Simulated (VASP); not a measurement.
Set up this calculation in VASP 6.6.1, as the native input.

```
Task                                : relaxation of the atoms
Functional                          : PBE
Dispersion                          : D3(BJ)
Potentials or basis                 : VASP PAW PBE potentials, release 64 (Zn, O)
Cutoff                              : 520 eV
k mesh                              : 9 × 9 × 1
Occupations                         : gaussian, width 0.05 eV
Spin                                : no spin polarisation
Dipole correction                   : yes
Atoms held fixed (from 0)           : [0]
Further INCAR settings              : ALGO = Normal; EDIFF = 1e-07; NELMDL = -8; IBRION = 2; EDIFFG = -0.003; NSW = 40
Atoms held along some axes (from 0) : atom 1 along a and b; atom 2 along a and b; atom 3 along a and b
```

The structure of ZnO lies in POSCAR:

```
ZnO
1.0
    3.2707358225      0.0000000000      0.0000000000
   -1.6353679113      2.8325403113      0.0000000000
    0.0000000000      0.0000000000     17.5000000000
Zn O
2 2
Selective dynamics
Direct
    0.3333333333      0.6666666667      0.2571428571  F F F
    0.3333333333      1.1666666667      0.4259547052  F F T
    0.6666666667      0.3333333333      0.2543536630  F F T
    0.6666666667      0.8333333333      0.4287413185  F F T
```

This cell differs from its parent crystal: layers slid over each other.

One way to write it, as run:

INCAR

```
PREC = Accurate ; ENCUT = 520
EDIFF = 1E-7 ; ISMEAR = 0
SIGMA = 0.05 ; LREAL = F
LASPH = T ; NELM = 120
ALGO = Normal ; ISIF = 2
LWAVE = F ; LCHARG = F
LDIPOL = T ; IDIPOL = 3
DIPOL = 0.5 0.5 0.342 ; GGA = PE
IVDW = 12 ; IBRION = 2
NSW = 40 ; EDIFFG = -0.003
GGA_COMPAT = F ; NELMIN = 4
NELMDL = -8
```

KPOINTS

```
Automatic mesh
0
Gamma
  9 9 1
```

Potentials or basis: VASP PAW PBE potentials, release 64 (Zn, O).

Launch:

```console
$ cat potpaw_PBE.64/Zn/POTCAR potpaw_PBE.64/O/POTCAR > POTCAR
$ mpirun -np 1 vasp_std > vasp.out
```

Results of the run:

```
Energy gained by relaxing  : 4.1 meV/atom
Ionic steps                : 24
Band gap on the k mesh     : 1.24 eV
Dispersion energy per atom : -0.136 eV
```

Caveat: the cell differs from its parent crystal (layers slid over each other).

It took 37 min on 1 thread of Intel Xeon 8259CL (shared host), peak memory 0.34 GiB.
